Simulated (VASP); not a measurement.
Write the native input for VASP 6.6.1 that does the following.

```yaml
Task: single point
Functional: r2SCAN
Potentials_or_basis: VASP PAW PBE potentials, release 64 (O)
Cutoff: 520 eV
k_mesh: 1 × 1 × 1
Occupations: gaussian, width 0.01 eV
Spin: collinear spin, ferromagnetic start
Starting_moments: "[1.0, 1.0] μB"
Dipole_correction: no
Further_INCAR_settings: ALGO = Normal; EDIFF = 1e-06; NBANDS = 17
```

O2, in a box:

```
CELL_PARAMETERS angstrom
10.00000 0.00000 0.00000
0.00000 10.50000 0.00000
0.00000 0.00000 11.00000
ATOMIC_POSITIONS crystal
O 0.50000 0.50000 0.44518
O 0.50000 0.50000 0.55482
```

These files were run (other wordings do the same):

POSCAR

```
O
1.0
   10.0000000000      0.0000000000      0.0000000000
    0.0000000000     10.5000000000      0.0000000000
    0.0000000000      0.0000000000     11.0000000000
O
2
Direct
    0.5000000000      0.5000000000      0.4451796436
    0.5000000000      0.5000000000      0.5548203564
```

INCAR.step1

```
PREC = Accurate
ENCUT = 520
ISMEAR = 0
SIGMA = 0.01
LREAL = False
LASPH = True
NELM = 150
ISPIN = 2
MAGMOM = 1 1
NBANDS = 17
GGA = PE
ALGO = Normal
EDIFF = 1E-4
LWAVE = True
LCHARG = False
```

INCAR.step2

```
PREC = Accurate
ENCUT = 520
EDIFF = 1E-6
ISMEAR = 0
SIGMA = 0.01
LREAL = False
LASPH = True
NELM = 150
ALGO = Normal
ISIF = 2
LWAVE = False
LCHARG = True
ISPIN = 2
MAGMOM = 1 1
LORBIT = 11
METAGGA = R2SCAN
LMIXTAU = True
LELF = True
LVHAR = True
NBANDS = 17
ISTART = 1
```

KPOINTS

```
regular mesh
0
Gamma
  1 1 1
```

Potentials or basis: VASP PAW PBE potentials, release 64 (O).

Run with:

```sh
$ cat potpaw_PBE.64/O/POTCAR > POTCAR
$ cp INCAR.step1 INCAR
$ mpirun -np 1 vasp_gam > vasp.out
$ cp INCAR.step2 INCAR
$ mpirun -np 1 vasp_gam > vasp.out
```

It gave:

```yaml
Largest_force: 1.382 eV/Å
Gap_between_the_frontier_levels: 3.45 eV
Net_moment: 2.00 μB per cell
Site_moments: O +0.83 μB
Valence_electrons_inside_the_program's_atomic_spheres: O 4.94
```

Caveat: the standard files for N, O and F lose accuracy on very short bonds; the PAW data sets were made with another functional, which shifts forces and pressure a little.

It took 7.1 min on 1 thread of Intel(R) Xeon(R) Platinum 8488C (Sapphire Rapids) (shared host), peak memory 1.6 GiB.
